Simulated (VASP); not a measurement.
# MnNbSb (P4/nmm) in VASP: single point with r2SCAN

Aim: the single point of MnNbSb with r2SCAN.

Program: VASP 6.6.1. These are calculated values, not measurements. Logs are shortened: lines on timing, memory, paths and dates and some standing lists are left out, and cuts for length are marked.

### 1 The cell of the first run

It takes space group P4/nmm (No. 129, tetragonal). Conventional cell: a = 4.045 Å, b = 4.045 Å, c = 7.045 Å, α = 90.00°, β = 90.00°, γ = 90.00°. Mn (site symmetry 4mm) has 5 Sb at 2.65 to 2.91 Å and 4 Nb at 3.19 Å and 4 Mn at 3.55 Å within 3.6 Å. Within 3.7 Å of Nb (site symmetry -4m2) lie 4 Sb at 2.79 Å and 4 Nb at 2.86 Å and 4 Mn at 3.19 Å. Within 3.5 Å of Sb (site symmetry 4mm) lie 5 Mn at 2.65 to 2.91 Å and 4 Nb at 2.79 Å.

### 2 Single point, r2SCAN

Input file POSCAR:

```
MnNbSb
1.0
    4.0448880000      0.0000000000      0.0000000000
    0.0000000000      4.0448880000      0.0000000000
    0.0000000000      0.0000000000      7.0454080000
Mn Nb Sb
2 2 2
Direct
    0.0000000000      0.5000000000      0.3510000000
    0.5000000000      0.0000000000      0.6490000000
    0.0000000000      0.0000000000      0.0000000000
    0.5000000000      0.5000000000      0.0000000000
    0.0000000000      0.5000000000      0.7270000000
    0.5000000000      0.0000000000      0.2730000000
```

Input file INCAR.step1:

```
  ALGO = Normal
  EDIFF = 1E-4
  ENCUT = 520
  GGA = PE
  ISMEAR = 1
  LASPH = T
  LCHARG = F
  LREAL = F
  LWAVE = T
  NBANDS = 40
  NELM = 80
  PREC = Accurate
  SIGMA = 0.033
```

Input file INCAR.step2:

```
  ALGO = Normal
  EDIFF = 1E-7
  ENCUT = 520
  ISIF = 2
  ISMEAR = 1
  ISTART = 1
  LASPH = T
  LCHARG = T
  LELF = T
  LMIXTAU = T
  LREAL = F
  LVHAR = T
  LWAVE = F
  METAGGA = R2SCAN
  NBANDS = 40
  NELM = 80
  PREC = Accurate
  SIGMA = 0.033
```

Input file KPOINTS:

```
k-points
0
Gamma
  6 6 4
```

Potentials or basis: VASP PAW PBE potentials, release 64 (Mn_pv, Nb_sv, Sb).

Started as:

```sh
$ cat potpaw_PBE.64/Mn_pv/POTCAR potpaw_PBE.64/Nb_sv/POTCAR potpaw_PBE.64/Sb/POTCAR > POTCAR
$ cp INCAR.step1 INCAR
$ mpirun -np 1 vasp_std > vasp.out
$ cp INCAR.step2 INCAR
$ mpirun -np 1 vasp_std > vasp.out
```

OUTCAR:

```text
EDIFF = 1E-7
   ENCUT = 520
   ISIF = 2
   ISMEAR = 1
   ISTART = 1
   LASPH = T
   LREAL = F
   METAGGA = R2SCAN
   NELM = 80
   PREC = Accurate

 ion  position               nearest neighbor table
   1  0.000  0.500  0.351-   5 2.65   6 2.91   6 2.91   6 2.91   6 2.91
   2  0.500  0.000  0.649-   6 2.65   5 2.91   5 2.91   5 2.91   5 2.91
   3  0.000  0.000  0.000-   5 2.79   6 2.79   5 2.79   6 2.79   4 2.86   4 2.86   4 2.86   4 2.86

   4  0.500  0.500  0.000-   5 2.79   6 2.79   6 2.79   5 2.79   3 2.86   3 2.86   3 2.86   3 2.86

   5  0.000  0.500  0.727-   1 2.65   3 2.79   4 2.79   3 2.79   4 2.79   2 2.91   2 2.91   2 2.91
                             2 2.91
   6  0.500  0.000  0.273-   2 2.65   3 2.79   4 2.79   4 2.79   3 2.79   1 2.91   1 2.91   1 2.91
                             1 2.91

  LATTYP: Found a simple tetragonal cell.
 ALAT       =     4.0448880000
 C/A-ratio  =     1.7418054591

  Lattice vectors:

 A1 = (   4.0448880000,   0.0000000000,   0.0000000000)
 A2 = (   0.0000000000,   4.0448880000,   0.0000000000)
 A3 = (   0.0000000000,   0.0000000000,   7.0454080000)

Analysis of symmetry for initial positions (statically):
=====================================================================
 Subroutine PRICEL returns:
 Original cell was already a primitive cell.

 Routine SETGRP: Setting up the symmetry group for a
 simple tetragonal supercell.

 Subroutine GETGRP returns: Found 16 space group operations
 (whereof  8 operations were pure point group operations)
 out of a pool of 16 trial point group operations.

The static configuration has the point symmetry D_2d.
 The point group associated with its full space group is D_4h.

Analysis of symmetry for dynamics (positions and initial velocities):
=====================================================================
 Subroutine PRICEL returns:
 Original cell was already a primitive cell.

 Routine SETGRP: Setting up the symmetry group for a
 simple tetragonal supercell.

 Subroutine GETGRP returns: Found 16 space group operations
 (whereof  8 operations were pure point group operations)
 out of a pool of 16 trial point group operations.

The dynamic configuration has the point symmetry D_2d.
 The point group associated with its full space group is D_4h.

 Subroutine INISYM returns: Found 16 space group operations
 (whereof  8 operations are pure point group operations),
 and found     1 'primitive' translations

----------------------------------------------------------------------------------------

                                     Primitive cell

  volume of cell :     115.2708

  direct lattice vectors                    reciprocal lattice vectors
     4.044888000  0.000000000  0.000000000     0.247225634  0.000000000  0.000000000
     0.000000000  4.044888000  0.000000000     0.000000000  0.247225634  0.000000000
     0.000000000  0.000000000  7.045408000     0.000000000  0.000000000  0.141936422

  length of vectors
     4.044888000  4.044888000  7.045408000     0.247225634  0.247225634  0.141936422

  position of ions in fractional coordinates (direct lattice)
     0.000000000  0.500000000  0.351000000
     0.500000000  0.000000000  0.649000000
     0.000000000  0.000000000  0.000000000
     0.500000000  0.500000000  0.000000000
     0.000000000  0.500000000  0.727000000
     0.500000000  0.000000000  0.273000000

  ion indices of the primitive-cell ions
   primitive index   ion index
                 1           1
                 2           2
                 3           3
                 4           4
                 5           5
                 6           6

----------------------------------------------------------------------------------------

 KPOINTS: k-points

Automatic generation of k-mesh.
 Grid dimensions read from file:
 generate k-points for:    6    6    4

 Generating k-lattice:

  Cartesian coordinates                     Fractional coordinates (reciprocal lattice)
     0.041204272  0.000000000  0.000000000     0.166666667  0.000000000  0.000000000
     0.000000000  0.041204272  0.000000000     0.000000000  0.166666667  0.000000000
     0.000000000  0.000000000  0.035484105     0.000000000  0.000000000  0.250000000

  Length of vectors
     0.041204272  0.041204272  0.035484105

  Shift w.r.t. Gamma in fractional coordinates (k-lattice)
     0.000000000  0.000000000  0.000000000

 Subroutine IBZKPT returns following result:
 ===========================================

 Found     30 irreducible k-points:

 Following reciprocal coordinates:
            Coordinates               Weight
  0.000000  0.000000  0.000000      1.000000
  0.166667  0.000000  0.000000      4.000000
  0.333333  0.000000  0.000000      4.000000
  0.500000  0.000000  0.000000      2.000000
  0.166667  0.166667  0.000000      4.000000
  0.333333  0.166667  0.000000      8.000000
[... 16 lines left out ...]
  0.333333  0.000000  0.500000      4.000000
  0.500000  0.000000  0.500000      2.000000
 [... further k-points ...]
   k-points           NKPTS =     30   k-points in BZ     NKDIM =     30   number of bands    NBANDS=     40
   number of dos      NEDOS =    301   number of ions     NIONS =      6
   total plane-waves  NPLWV =  48600
   dimension x,y,z NGX =    30 NGY =   30 NGZ =   54
   dimension x,y,z NGXF=    60 NGYF=   60 NGZF=  108
   ions per type =               2   2   2
   NGX,Y,Z   is equivalent  to a cutoff of  12.33, 12.33, 12.74 a.u.
   NGXF,Y,Z  is equivalent  to a cutoff of  24.66, 24.66, 25.48 a.u.
 SYSTEM =  unknown system
   PREC   = accura    normal or accurate (medium, high low for compatibility)
   ISTART =      1    job   : 0-new  1-cont  2-samecut
   ICHARG =      0    charge: 1-file 2-atom 10-const
   ISPIN  =      1    spin polarized calculation?
   LNONCOLLINEAR =      F non collinear calculations
   LSORBIT =      F    spin-orbit coupling
   LASPH  =      T    aspherical Exc in radial PAW
   ENCUT  =  520.0 eV  38.22 Ry    6.18 a.u.   7.52  7.52 13.10*2*pi/ulx,y,z
   NELM   =     80;   NELMIN=  2; NELMDL=  0     # of ELM steps
   EDIFF  = 0.1E-06   stopping-criterion for ELM
   LREAL  =      F    real-space projection
   EDIFFG = 0.1E-05   stopping-criterion for IOM
   NSW    =      0    number of steps for IOM
   IBRION =     -1    ionic relax: 0-MD 1-quasi-New 2-CG
   NFREE  =      0    steps in history (QN), initial steepest desc. (CG)
   ISIF   =      2    stress and relaxation
   ISYM   =      2    0-nonsym 1-usesym 2-fastsym
   POTIM  = 0.5000    time-step for ionic-motion
   TEBEG  =    0.0;   TEEND  =   0.0 temperature during run
   PSTRESS=    0.0 pullay stress
   NELECT =      62.0000    total number of electrons
   NUPDOWN=      -1.0000    fix difference up-down
   EMIN   =  10.00;   EMAX   =-10.00  energy-range for DOS
   EFERMI =   0.00;   METHOD = LEGACY
   ISMEAR =     1;   SIGMA  =   0.03  broadening in eV -4-tet -1-fermi 0-gaus
   EFERMI_NEDOS =   21; number of points for ismear=-14 and -15
   IALGO  =     38    algorithm
   IMIX   =      4    mixing-type and parameters
     AMIX     =   0.40;   BMIX     =  1.00
     AMIX_MAG =   1.60;   BMIX_MAG =  1.00
  volume/ion in A,a.u.               =      19.21       129.65
  Fermi-wavevector in a.u.,A,eV,Ry     =   1.331371  2.515926 24.116981  1.772548
  Thomas-Fermi vector in A             =   2.460387
   LORBIT       =      0    0 simple, 1 ext, 2 COOP (PROOUT), +10 PAW based schemes
   METAGGA = R2SCAN    functional components
   LHFCALC =     F    Hartree Fock is set to
   AEXX    =    0.0000 exact exchange contribution
   IVDW    =     0    specifies the selected vdW correction
   LEPSILON=     F    determine dielectric tensor
   LRPA    =     F    only Hartree local field effects (RPA)
 non-spin polarized calculation
 Methfessel and Paxton  Order N= 1 SIGMA  =   0.03
  energy-cutoff  :      520.00
  volume of cell :      115.27
 maximum number of plane-waves:      3138
   NGX = 15   NGY = 15   NGZ = 27

 number of electron      62.0000042 magnetization

 Free energy of the ion-electron system (eV)
  ---------------------------------------------------
  ext. energy  EPLUGINS =         0.00000000
  ---------------------------------------------------
  free energy    TOTEN  =      -127.15990157 eV

  energy without entropy =     -127.15842396  energy(sigma->0) =     -127.15940903

 E-fermi :   9.2645     XC(G=0): -12.3488

 val. band max:        9.2619776009   @ k =   0.5000   0.3333   0.5000
 cond. band min:       9.2659566986   @ k =   0.3333   0.1667   0.5000
 fundamental gap:      0.0039790977
 Fermi energy:         9.2645496342

 k-point     1 :       0.0000    0.0000    0.0000
  band No.  band energies     occupation
      1     -47.5395      2.00000
      2     -47.3068      2.00000
      3     -39.9901      2.00000
      4     -39.9858      2.00000
      5     -39.9023      2.00000
      6     -39.9023      2.00000
[... 32 lines left out ...]
     39      11.8032      0.00000
     40      13.3056      0.00000

 k-point     2 :       0.1667    0.0000    0.0000
  band No.  band energies     occupation
      1     -47.5238      2.00000
      2     -47.3222      2.00000
      3     -39.9898      2.00000
      4     -39.9861      2.00000
      5     -39.9023      2.00000
      6     -39.9019      2.00000
[... 32 lines left out ...]
     39      12.6910      0.00000
     40      12.7424      0.00000

 k-point     3 :       0.3333    0.0000    0.0000
  band No.  band energies     occupation
      1     -47.4810      2.00000
      2     -47.3646      2.00000
      3     -39.9890      2.00000
      4     -39.9869      2.00000
      5     -39.9022      2.00000
      6     -39.9010      2.00000
[... 32 lines left out ...]
     39      11.8882      0.00000
     40      12.1966      0.00000

 k-point     4 :       0.5000    0.0000    0.0000
  band No.  band energies     occupation
      1     -47.4226      2.00000
      2     -47.4226      2.00000
      3     -39.9880      2.00000
      4     -39.9880      2.00000
      5     -39.9014      2.00000
      6     -39.9014      2.00000
[... 32 lines left out ...]
     39      11.7324      0.00000
     40      11.7324      0.00000
[... 772 lines left out ...]
     39      12.4741      0.00000
     40      12.5546      0.00000

 k-point    23 :       0.3333    0.0000    0.5000
  band No.  band energies     occupation
      1     -47.4810      2.00000
      2     -47.3646      2.00000
      3     -39.9891      2.00000
      4     -39.9869      2.00000
      5     -39.9022      2.00000
      6     -39.9010      2.00000
[... 32 lines left out ...]
     39      12.5755      0.00000
     40      12.7067      0.00000

 k-point    24 :       0.5000    0.0000    0.5000
  band No.  band energies     occupation
      1     -47.4226      2.00000
      2     -47.4226      2.00000
      3     -39.9880      2.00000
      4     -39.9880      2.00000
      5     -39.9014      2.00000
      6     -39.9014      2.00000
[... 32 lines left out ...]
     39      12.8263      0.00000
     40      12.8263      0.00000

 [... further k-points ...]
[... 5 lines left out ...]
  --------------------------------------------------------------------------------------
  -------------------------------------------------------------------------------------
  Total       -6.6270234     -6.6270234     -4.8916790      0.0000000      0.0000000      0.0000000
  in kB      -92.1106684    -92.1106684    -67.9906792      0.0000000      0.0000000      0.0000000
  external PRESSURE =     -84.0706720 kB  Pullay stress =       0.0000000 kB

 VOLUME and BASIS-vectors are now :
 -----------------------------------------------------------------------------
  energy-cutoff  :      520.00
  volume of cell :      115.27
      direct lattice vectors                 reciprocal lattice vectors
     4.044888000  0.000000000  0.000000000     0.247225634  0.000000000  0.000000000
     0.000000000  4.044888000  0.000000000     0.000000000  0.247225634  0.000000000
     0.000000000  0.000000000  7.045408000     0.000000000  0.000000000  0.141936422

 POSITION                                       TOTAL-FORCE (eV/Angst)
 -----------------------------------------------------------------------------------
      0.00000      2.02244      2.47294        -0.000000     -0.000000     -1.161426
      2.02244      0.00000      4.57247         0.000000      0.000000      1.161426
      0.00000      0.00000      0.00000         0.000000     -0.000000      0.000000
      2.02244      2.02244      0.00000        -0.000000      0.000000      0.000000
      0.00000      2.02244      5.12201        -0.000000      0.000000     -3.283695
      2.02244      0.00000      1.92340         0.000000      0.000000      3.283695
 -----------------------------------------------------------------------------------
    total drift:                                0.000000      0.000000      0.000000

  FREE ENERGIE OF THE ION-ELECTRON SYSTEM (eV)
  ---------------------------------------------------
  free  energy   TOTEN  =      -127.1599015743 eV

  energy  without entropy=     -127.1584239560  energy(sigma->0) =     -127.15940903
```

Wall time 8 min (1 thread of Intel Xeon 6975P-C (Granite Rapids), shared host); peak memory 0.31 GiB.

What came out:

| Item | Value |
| --- | --- |
| Free energy | -127.1599 eV |
| Pressure | -8.4 GPa |
| Largest force | 3.284 eV/Å |
| Band gap on the k mesh | zero (bands 31 and 32 overlap by 0.40 eV) |

Forces on the atoms (eV/Å):
```
Mn   0.000  0.000 -1.161
Mn   0.000  0.000  1.161
Nb   0.000  0.000  0.000
Nb   0.000  0.000  0.000
Sb   0.000  0.000 -3.284
Sb   0.000  0.000  3.284
```

Levels at points of the mesh, in eV from the Fermi level:
```tsv
k point	band 29	band 30	band 31	band 32	band 33	band 34
(0.00, 0.00, 0.00)	-0.53	-0.14	-0.11	0.23	0.66	0.66
(0.50, 0.00, 0.00)	-0.17	-0.17	0.31	0.31	0.75	0.75
(0.50, 0.50, 0.00)	-0.10	-0.10	-0.10	-0.10	0.60	0.60
(0.00, 0.00, 0.50)	-0.53	-0.21	-0.18	0.30	0.66	0.66
(0.50, 0.00, 0.50)	-0.13	-0.13	0.06	0.06	0.69	0.69
(0.50, 0.50, 0.50)	-0.10	-0.10	-0.02	-0.02	0.84	0.84
```

Caveat: the cell stands under tension; the PAW data sets were made with another functional, which shifts forces and pressure a little; spin-orbit coupling is left out, which moves the levels of the heavy elements; the run has no spin polarisation.
